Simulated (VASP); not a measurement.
# As2Pb3 (an interface model) in VASP: further runs

As2Pb3 (an interface model) is run at these levels: PBE+D3(BJ); tasks: single point.

Everything below comes from runs of VASP 6.6.1. Logs are shortened: lines on timing, memory, paths and dates and some standing lists are left out, and cuts for length are marked.

**1. The cell of the first run**

The cell holds layers of an interface, 5 atoms: a = 3.571 Å, b = 3.571 Å, c = 24.026 Å, α = 90.00°, β = 90.00°, γ = 120.00°.

**2. Single point, PBE+D3(BJ)**

File INCAR:

```
PREC = Accurate
ENCUT = 400
EDIFF = 1E-6
ISMEAR = 1
SIGMA = 0.1
LREAL = False
LASPH = True
NELM = 120
ALGO = Normal
ISIF = 2
LWAVE = False
LCHARG = False
LDIPOL = True
IDIPOL = 3
DIPOL = 0.5 0.5 0.515
GGA = PE
IVDW = 12
NBANDS = 34
GGA_COMPAT = False
NELMDL = -8
```

File KPOINTS:

```
Automatic mesh
0
Gamma
  8 8 1
```

File POSCAR:

```
As2Pb3
1.0
    3.5708955074      0.0000000000      0.0000000000
   -1.7854477537      3.0924862237      0.0000000000
    0.0000000000      0.0000000000     24.0261925756
Pb As
3 2
Direct
    0.0000000000      0.0000000000      0.2913487011
    0.6666666667      0.3333333333      0.4032352056
    0.3333333333      0.6666666667      0.5205213890
    0.3333333333      0.6666666667      0.6498490065
    1.0000000000      0.0000000000      0.7075692846
```

Potentials or basis: VASP PAW PBE potentials, release 64 (Pb_d, As).

Launch:

```console
$ cat potpaw_PBE.64/Pb_d/POTCAR potpaw_PBE.64/As/POTCAR > POTCAR
$ mpirun -np 1 vasp_std > vasp.out
```

OUTCAR:

```text
PREC = Accurate
   ENCUT = 400
   EDIFF = 1E-6
   ISMEAR = 1
   LREAL = False
   LASPH = True
   NELM = 120
   ISIF = 2
   GGA = PE
   IVDW = 12
   NELMDL = -8
 IVDW          = 12

 ion  position               nearest neighbor table
   1  0.000  0.000  0.291-   2 3.39   2 3.39   2 3.39
   2  0.667  0.333  0.403-   1 3.39   1 3.39   1 3.39   3 3.49   3 3.49   3 3.49
   3  0.333  0.667  0.521-   4 3.11   2 3.49   2 3.49   2 3.49
   4  0.333  0.667  0.650-   5 2.48   5 2.48   5 2.48   3 3.11
   5  0.000  0.000  0.708-   4 2.48   4 2.48   4 2.48

  LATTYP: Found a hexagonal cell.
 ALAT       =     3.5708955074
 C/A-ratio  =     6.7283381790

  Lattice vectors:

 A1 = (   3.5708955074,   0.0000000000,   0.0000000000)
 A2 = (  -1.7854477537,   3.0924862237,   0.0000000000)
 A3 = (   0.0000000000,   0.0000000000,  24.0261925756)

Analysis of symmetry for initial positions (statically):
=====================================================================
 Subroutine PRICEL returns:
 Original cell was already a primitive cell.

 Routine SETGRP: Setting up the symmetry group for a
 hexagonal supercell.

 Subroutine GETGRP returns: Found  6 space group operations
 (whereof  6 operations were pure point group operations)
 out of a pool of 24 trial point group operations.

The static configuration has the point symmetry C_3v.

Analysis of symmetry for dynamics (positions and initial velocities):
=====================================================================
 Subroutine PRICEL returns:
 Original cell was already a primitive cell.

 Routine SETGRP: Setting up the symmetry group for a
 hexagonal supercell.

 Subroutine GETGRP returns: Found  6 space group operations
 (whereof  6 operations were pure point group operations)
 out of a pool of 24 trial point group operations.

The dynamic configuration has the point symmetry C_3v.

 Subroutine INISYM returns: Found  6 space group operations
 (whereof  6 operations are pure point group operations),
 and found     1 'primitive' translations

----------------------------------------------------------------------------------------

                                     Primitive cell

  volume of cell :     265.3199

  direct lattice vectors                    reciprocal lattice vectors
     3.570895507  0.000000000  0.000000000     0.280041798  0.161682208  0.000000000
    -1.785447754  3.092486224  0.000000000     0.000000000  0.323364415  0.000000000
     0.000000000  0.000000000 24.026192576     0.000000000  0.000000000  0.041621243

  length of vectors
     3.570895507  3.570895507 24.026192576     0.323364415  0.323364415  0.041621243

  position of ions in fractional coordinates (direct lattice)
     0.000000000  0.000000000  0.291348701
     0.666666667  0.333333333  0.403235206
     0.333333333  0.666666667  0.520521389
     0.333333333  0.666666667  0.649849006
     0.000000000  0.000000000  0.707569285

  ion indices of the primitive-cell ions
   primitive index   ion index
                 1           1
                 2           2
                 3           3
                 4           4
                 5           5

----------------------------------------------------------------------------------------

 KPOINTS: Automatic mesh

Automatic generation of k-mesh.
 Grid dimensions read from file:
 generate k-points for:    8    8    1

 Generating k-lattice:

  Cartesian coordinates                     Fractional coordinates (reciprocal lattice)
     0.035005225  0.020210276  0.000000000     0.125000000  0.000000000  0.000000000
     0.000000000  0.040420552  0.000000000     0.000000000  0.125000000  0.000000000
     0.000000000  0.000000000  0.041621243     0.000000000  0.000000000  1.000000000

  Length of vectors
     0.040420552  0.040420552  0.041621243

  Shift w.r.t. Gamma in fractional coordinates (k-lattice)
     0.000000000  0.000000000  0.000000000

 Subroutine IBZKPT returns following result:
 ===========================================

 Found     10 irreducible k-points:

 Following reciprocal coordinates:
            Coordinates               Weight
  0.000000  0.000000  0.000000      1.000000
  0.125000  0.000000  0.000000      6.000000
  0.250000  0.000000  0.000000      6.000000
  0.375000  0.000000  0.000000      6.000000
  0.500000  0.000000  0.000000      3.000000
  0.125000  0.125000  0.000000      6.000000
  0.250000  0.125000  0.000000     12.000000
  0.375000  0.125000  0.000000     12.000000
  0.250000  0.250000  0.000000      6.000000
  0.375000  0.250000  0.000000      6.000000
   k-points           NKPTS =     10   k-points in BZ     NKDIM =     10   number of bands    NBANDS=     34
   number of dos      NEDOS =    301   number of ions     NIONS =      5
   total plane-waves  NPLWV =  92160
   dimension x,y,z NGX =    24 NGY =   24 NGZ =  160
   dimension x,y,z NGXF=    48 NGYF=   48 NGZF=  320
   ions per type =               3   2
   NGX,Y,Z   is equivalent  to a cutoff of  11.17, 11.17, 11.07 a.u.
   NGXF,Y,Z  is equivalent  to a cutoff of  22.35, 22.35, 22.14 a.u.
 SYSTEM =  unknown system
   PREC   = accura    normal or accurate (medium, high low for compatibility)
   ISTART =      0    job   : 0-new  1-cont  2-samecut
   ICHARG =      2    charge: 1-file 2-atom 10-const
   ISPIN  =      1    spin polarized calculation?
   LNONCOLLINEAR =      F non collinear calculations
   LSORBIT =      F    spin-orbit coupling
   LASPH  =      T    aspherical Exc in radial PAW
   ENCUT  =  400.0 eV  29.40 Ry    5.42 a.u.   5.82  5.82 39.18*2*pi/ulx,y,z
   NELM   =    120;   NELMIN=  2; NELMDL= -8     # of ELM steps
   EDIFF  = 0.1E-05   stopping-criterion for ELM
   LREAL  =      F    real-space projection
   EDIFFG = 0.1E-04   stopping-criterion for IOM
   NSW    =      0    number of steps for IOM
   IBRION =     -1    ionic relax: 0-MD 1-quasi-New 2-CG
   NFREE  =      0    steps in history (QN), initial steepest desc. (CG)
   ISIF   =      2    stress and relaxation
   ISYM   =      2    0-nonsym 1-usesym 2-fastsym
   POTIM  = 0.5000    time-step for ionic-motion
   TEBEG  =    0.0;   TEEND  =   0.0 temperature during run
   PSTRESS=    0.0 pullay stress
   NELECT =      52.0000    total number of electrons
   NUPDOWN=      -1.0000    fix difference up-down
   EMIN   =  10.00;   EMAX   =-10.00  energy-range for DOS
   EFERMI =   0.00;   METHOD = LEGACY
   ISMEAR =     1;   SIGMA  =   0.10  broadening in eV -4-tet -1-fermi 0-gaus
   EFERMI_NEDOS =   21; number of points for ismear=-14 and -15
   IALGO  =     38    algorithm
   IMIX   =      4    mixing-type and parameters
     AMIX     =   0.40;   BMIX     =  1.00
     AMIX_MAG =   1.60;   BMIX_MAG =  1.00
  volume/ion in A,a.u.               =      53.06       358.09
  Fermi-wavevector in a.u.,A,eV,Ry     =   0.950939  1.797014 12.303544  0.904285
  Thomas-Fermi vector in A             =   2.079363
   LORBIT       =      0    0 simple, 1 ext, 2 COOP (PROOUT), +10 PAW based schemes
   GGA     = PE    functional components
   LHFCALC =     F    Hartree Fock is set to
   AEXX    =    0.0000 exact exchange contribution
   IVDW    =    12    specifies the selected vdW correction
   LEPSILON=     F    determine dielectric tensor
   LRPA    =     F    only Hartree local field effects (RPA)
 non-spin polarized calculation
 Methfessel and Paxton  Order N= 1 SIGMA  =   0.10
  energy-cutoff  :      400.00
  volume of cell :      265.32
 maximum number of plane-waves:      4850
 NGX is ok and might be reduce to    24
   NGX = 11   NGY = 11   NGZ = 79

 dipolmoment           0.000000      0.000000     -0.047933 electrons x Angstroem

 number of electron      51.9999989 magnetization

 dipolmoment           0.000000      0.000000      0.023401 electrons x Angstroem

 Free energy of the ion-electron system (eV)
  ---------------------------------------------------
  ext. energy  EPLUGINS =         0.00000000
  ---------------------------------------------------
  free energy    TOTEN  =       -19.67860248 eV

  energy without entropy =      -19.67221623  energy(sigma->0) =      -19.67647373

 E-fermi :   1.7116     XC(G=0):  -5.7985

 val. band max:        1.2717157006   @ k =   0.3750   0.0000   0.0000
 cond. band min:       1.7141373670   @ k =   0.2500   0.1250   0.0000
 fundamental gap:      0.4424216665
 Fermi energy:         1.7115751555

 k-point     1 :       0.0000    0.0000    0.0000
  band No.  band energies     occupation
      1     -15.5907      2.00000
      2     -15.5551      2.00000
      3     -15.5284      2.00000
      4     -15.5284      2.00000
      5     -15.5043      2.00000
      6     -15.5043      2.00000
[... 26 lines left out ...]
     33       6.8008      0.00000
     34       7.0986      0.00000

 k-point     2 :       0.1250    0.0000    0.0000
  band No.  band energies     occupation
      1     -15.5835      2.00000
      2     -15.5594      2.00000
      3     -15.5156      2.00000
      4     -15.5151      2.00000
      5     -15.5092      2.00000
      6     -15.5010      2.00000
[... 26 lines left out ...]
     33       5.9765      0.00000
     34       6.1885      0.00000

 k-point     3 :       0.2500    0.0000    0.0000
  band No.  band energies     occupation
      1     -15.6100      2.00000
      2     -15.5614      2.00000
      3     -15.5248      2.00000
      4     -15.5155      2.00000
      5     -15.5076      2.00000
      6     -15.4903      2.00000
[... 26 lines left out ...]
     33       5.6276      0.00000
     34       6.0454      0.00000
[... 186 lines left out ...]
 k-point     9 :       0.2500    0.2500    0.0000
  band No.  band energies     occupation
      1     -15.5867      2.00000
      2     -15.5842      2.00000
      3     -15.5321      2.00000
      4     -15.5188      2.00000
      5     -15.4849      2.00000
      6     -15.4705      2.00000
[... 26 lines left out ...]
     33       4.5410      0.00000
     34       5.3506      0.00000

 k-point    10 :       0.3750    0.2500    0.0000
  band No.  band energies     occupation
      1     -15.5981      2.00000
      2     -15.5715      2.00000
      3     -15.5483      2.00000
      4     -15.5088      2.00000
      5     -15.4890      2.00000
      6     -15.4647      2.00000
[... 26 lines left out ...]
     33       4.7172      0.00000
     34       4.8487      0.00000

------------------------ aborting loop because EDIFF is reached ----------------------------------------

 vacuum level on the upper side and lower side of the slab       (xc-potential included)         0.095        -0.334

 Edisp (eV)   -1.57379

 E8    (eV) :    -0.7701

  FORCE on cell =-STRESS in cart. coord.  units (eV):
  Direction    XX          YY          ZZ          XY          YZ          ZX
  --------------------------------------------------------------------------------------
  -------------------------------------------------------------------------------------
  Total      -0.72953    -0.72953     0.17097     0.00000     0.00000    -0.00000
  in kB      -4.40538    -4.40538     1.03242     0.00000     0.00000    -0.00000
  external pressure =       -2.59 kB  Pullay stress =        0.00 kB

 VOLUME and BASIS-vectors are now :
 -----------------------------------------------------------------------------
  energy-cutoff  :      400.00
  volume of cell :      265.32
      direct lattice vectors                 reciprocal lattice vectors
     3.570895507  0.000000000  0.000000000     0.280041798  0.161682208  0.000000000
    -1.785447754  3.092486224  0.000000000     0.000000000  0.323364415  0.000000000
     0.000000000  0.000000000 24.026192576     0.000000000  0.000000000  0.041621243

 POSITION                                       TOTAL-FORCE (eV/Angst)
 -----------------------------------------------------------------------------------
      0.00000      0.00000      7.00000        -0.000000     -0.000000     -0.014123
      1.78545      1.03083      9.68821         0.000000      0.000000     -0.013935
     -0.00000      2.06166     12.50615         0.000000     -0.000000      0.022410
     -0.00000      2.06166     15.61340         0.000000      0.000000     -0.076639
      0.00000      0.00000     17.00020        -0.000000      0.000000      0.082287
 -----------------------------------------------------------------------------------
    total drift:                                0.000000      0.000000      0.001026

  FREE ENERGIE OF THE ION-ELECTRON SYSTEM (eV)
  ---------------------------------------------------
  free  energy   TOTEN  =       -21.2523875699 eV

  energy  without entropy=      -21.2460013182  energy(sigma->0) =      -21.25025882

 vacuum level on the upper side and lower side of the slab         5.463         5.024
```

It took 2.7 min on 1 thread of Intel Xeon 8259CL, shared host; peak memory 0.28 GiB.

What came out:

- Free energy: -21.2524 eV
- Largest force: 0.082 eV/Å
- Band gap on the k mesh: zero (bands 26 and 27 overlap by 2.30 eV)
- Dispersion energy per atom: -0.315 eV

Forces on the atoms (eV/Å):
```
Pb   0.000  0.000 -0.014
Pb   0.000  0.000 -0.014
Pb   0.000  0.000  0.022
As   0.000  0.000 -0.077
As   0.000  0.000  0.082
```

Caveat: spin-orbit coupling is left out, which moves the levels of the heavy elements.

[end of part 1 of 2]

The gap in the log of VASP goes by the Fermi energy; the results here count the filled bands.